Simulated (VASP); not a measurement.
Runs of VASP 6.6.1 on YN. The structure is that of space group F-43m (No. 216), or close to it. The cells are those of the table. 

```csv
level,cell,smearing,gap on the mesh (eV),pressure (GPa)
PBE,"a = 3.745 Å, angles 60.0°, 2 atoms",gaussian 0.03 eV,2.08,-1.3
revPBE+D3(BJ),"a = 3.702 Å, angles 60.0°, 2 atoms",fermi-dirac 0.05 eV,2.25,-0.2
BLYP+D3(BJ),"a = 3.709 Å, angles 60.0°, 2 atoms",fermi-dirac 0.05 eV,(b),-0.1
PBE,"a = 3.745 Å, angles 60.0°, 2 atoms",gaussian 0.029 eV,2.08,-1.3
BLYP+D4,"a = 3.716 Å, angles 60.0°, 2 atoms",fermi-dirac 0.05 eV,2.38,-0.1
revPBE+D4,"a = 3.701 Å, angles 60.0°, 2 atoms",fermi-dirac 0.05 eV,2.25,-0.2
RPBE+D4,"a = 3.706 Å, angles 60.0°, 2 atoms",fermi-dirac 0.05 eV,2.27,-0.2
RPBE+D3(BJ),"a = 3.572 Å, angles 60.0°, 2 atoms",fermi-dirac 0.05 eV,2.48,(a)
PBEsol+D4,"a = 3.680 Å, angles 60.0°, 2 atoms",fermi-dirac 0.05 eV,2.12,-0.2
```

Alike in all rows: task single point; potentials or basis VASP PAW PBE potentials, release 64 (Y_sv, N); no spin polarisation; k mesh 9 × 9 × 9; cutoff (eV) 600.

Task: Estimate the missing entries.

Result: (a) -0.3; (b) 2.39.

Caveats: an odd mesh through Γ misses points on the zone boundary, where band edges can lie; the PAW data sets were made with another functional, which shifts forces and pressure a little (at least some runs); the dispersion term is far too large for a dense solid, which distorts pressure and volume (at least some runs).

A k mesh can miss the band edges, and the runs leave out spin-orbit coupling on Y.

Time and hardware: 9 timed runs behind this (inputs of 2 atoms) needed 23 to 49 s of wall time each (median 29 s), on one MPI rank of AMD EPYC 7R43 (Zen 3). Among them: RPBE+D3(BJ) single point, 23 s; RPBE+D4 single point, 23 s; revPBE+D3(BJ) single point, 29 s; PBEsol+D4 single point, 29 s; BLYP+D3(BJ) single point, 39 s; BLYP+D4 single point, 49 s. Launch command: `mpirun -np 1 vasp_std > vasp.out`. This isn't a like-for-like benchmark. The hosts were shared with other jobs.
